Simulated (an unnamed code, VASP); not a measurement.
## Si7Mo in VASP and in the unnamed code

File INCAR:

```
SYSTEM = Si7Mo
  PREC = Accurate
  ENCUT = 600
  EDIFF = 1E-7
  ISMEAR = 0
  SIGMA = 0.1
  LREAL = .False.
  LASPH = .True.
  NELM = 60
  ALGO = Normal
  ISIF = 3
  LWAVE = .False.
  LCHARG = .False.
  GGA = PE
  IBRION = 2
  NSW = 100
  EDIFFG = -0.01
```

File KPOINTS:

```
Automatic mesh
0
Gamma
  12 12 6
  0 0 0
```

The input POSCAR:

```
Si7Mo
1.0
    4.4379723141      0.0000000000      0.0000000000
   -2.2189861570      3.8433967653      0.0000000000
    0.0000000000      0.0000000000      7.0590245353
Si Mo
7 1
Direct
    0.3333333333      0.6666666667      0.0000000000
    0.6666666667      0.3333333333      0.0000000000
    0.3333333333      0.6666666667      0.6635500566
    0.6666666667      0.3333333333      0.6635500566
    0.6666666667      0.3333333333      0.3364499434
    0.3333333333      0.6666666667      0.3364499434
    0.0000000000      0.0000000000      0.0000000000
    0.0000000000      0.0000000000      0.5000000000
```

Input for the unnamed code:

```yaml
crystal:
  lattice:
    - [4.4379723141, 0.0, 0.0]
    - [-2.218986157, 3.8433967653, 0.0]
    - [0.0, 0.0, 7.0590245353]
  atoms:
    - { symbol: Si, position: [0.3333333333, 0.6666666667, 0.0] }
    - { symbol: Si, position: [0.6666666667, 0.3333333333, 0.0] }
    - { symbol: Si, position: [0.3333333333, 0.6666666667, 0.6635500566] }
    - { symbol: Si, position: [0.6666666667, 0.3333333333, 0.6635500566] }
    - { symbol: Si, position: [0.6666666667, 0.3333333333, 0.3364499434] }
    - { symbol: Si, position: [0.3333333333, 0.6666666667, 0.3364499434] }
    - { symbol: Si, position: [0.0, 0.0, 0.0] }
    - { symbol: Mo, position: [0.0, 0.0, 0.5] }
basis:
  ecutwfc: 420
kpoints:
  mp_grid: { grid: [12, 12, 6] }
hamiltonian:
  xc: pbe
scf:
  occupations: { method: gaussian, width: 0.1 }
output:
  forces: true
  stress: true
  eigenvalues: true
relax:
  adjacent_minimum: "off"
  f_tol: 0.01
  max_steps: 80
  cell: { stress_tol: 0.05 }
```

Alike in both runs: task relaxation of cell and atoms; functional PBE; k mesh 12 × 12 × 6; occupations gaussian, width 0.1 eV; no spin polarisation.

|  | VASP | unnamed code |
| --- | --- | --- |
| version | VASP 6.6.1 | unnamed code |
| potentials or method | VASP PAW PBE potentials, release 64 (Si, Mo_sv) | scalar-relativistic, plane waves, PAW |
| plane-wave cutoff (eV) | 600 | 420 |
| valence electrons in the cell | 42 | 42 |

```tsv
	VASP	unnamed code	unnamed code less VASP
gap on the k mesh at the Fermi level, each at its own relaxed structure (eV)	none	none	-
relaxed volume (Å³/atom)	15.13	15.14	+0.004
relaxed length of the cell vector where the two differ most in proportion (Å)	7.145	7.146	+0.0014
```

A gap of «none» marks a metal or a gap that the smearing closes.

Time and hardware:

|  | VASP | unnamed code |
| --- | --- | --- |
| wall time | not given | 65 s |
| run on | 1 core | 1 thread |
| processor | Intel Xeon Platinum 8259CL (Skylake/Cascade Lake) | Intel Xeon Platinum 8488C (Sapphire Rapids) |
| launch command | `mpirun -np 1 vasp_std > vasp.out` | `dft run input.yaml --threads 1 --pin off --max-ram 2560MiB --backend cpu --events-out ev --progress --plain --runs-dir out` |

Each run was timed once on a host shared with other jobs, which can slow it. The unnamed code's time covers its whole relaxation, of 6 steps. The unnamed code was a development build.
